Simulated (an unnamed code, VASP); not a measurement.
# Na2C: VASP beside the unnamed code

File INCAR:

```
SYSTEM = Na2C
PREC = Accurate ; ENCUT = 600
EDIFF = 1E-6 ; ISMEAR = 1
SIGMA = 0.014 ; LREAL = .FALSE.
LASPH = .TRUE. ; NELM = 120
ALGO = Normal ; ISIF = 2
LWAVE = .FALSE. ; LCHARG = .TRUE.
GGA = PE ; LELF = .TRUE.
LVHAR = .TRUE. ; NBANDS = 16
GGA_COMPAT = .FALSE.
```

The input KPOINTS:

```
Automatic mesh
0
G
  6 6 6
  0 0 0
```

POSCAR

```
Na2C
1.0
    0.0000000000      2.7374790000      2.7374790000
    2.7374790000      0.0000000000      2.7374790000
    2.7374790000      2.7374790000      0.0000000000
C Na
1 2
Direct
    0.0000000000      0.0000000000      0.0000000000
    0.2500000000      0.2500000000      0.2500000000
    0.7500000000      0.7500000000      0.7500000000
```

Input for the unnamed code:

```yaml
crystal:
  lattice:
    - [0.0, 2.737479, 2.737479]
    - [2.737479, 0.0, 2.737479]
    - [2.737479, 2.737479, 0.0]
  atoms:
    - { symbol: C, position: [0.0, 0.0, 0.0] }
    - { symbol: Na, position: [0.25, 0.25, 0.25] }
    - { symbol: Na, position: [0.75, 0.75, 0.75] }
  symmetry: { tolerance: 0.0003 }
kpoints:
  mp_grid: { grid: [6, 6, 6], shift: [0, 0, 0] }
magnetization:
  spin_polarized: false
scf:
  occupations: { method: cold, width: 0.014 }
  n_extra_bands: 2
  mixing: { algorithm: anderson, beta: 0.7 }
hamiltonian:
  pseudopotentials: { kind: paw }
  xc: pbe
basis:
  ecutwfc: 420
output:
  forces: true
  stress: true
  eigenvalues: true
```

Alike in both runs: task single point; functional PBE; k mesh 6 × 6 × 6; no spin polarisation.

```csv
,VASP,unnamed code
version,VASP 6.6.1,unnamed code
potentials or method,"VASP PAW PBE potentials, release 64 (C, Na_pv), cutoff 600 eV",PAW plane waves
occupations,"methfessel-paxton of order 1, width 0.014 eV","cold, width 0.014 eV"
valence electrons in the cell,18,22
```

The unnamed code gave:

| Item | Value |
| --- | --- |
| gap on the k mesh at the Fermi level (eV) | none |
| pressure (GPa) | 20.4 |

Task: What did VASP give for the same quantities?

Result: gap on the k mesh at the Fermi level (eV): none; pressure (GPa): 20.6.

A gap of «none» marks a metal or a gap that the smearing closes. VASP's potentials hold 18 valence electrons a cell and the unnamed code's 22, so a difference there can come from the potentials and not from the codes.

Time and hardware:

|  | VASP | unnamed code |
| --- | --- | --- |
| wall time | not given | 0.92 s |
| run on | 1 core | 1 thread |
| processor | Intel Xeon 8259CL | Arm Neoverse V1 |
| launch command | `mpirun -np 1 vasp_std > vasp.out` | `dft run input.yaml --threads 1 --pin off --max-ram 2560MiB --backend cpu --events-out ev --progress --plain --runs-dir out` |

Each run was timed once on a shared host, so it is rough. A run may also have computed things that aren't shown. The unnamed code was a development build. These times show the scale of the cost.
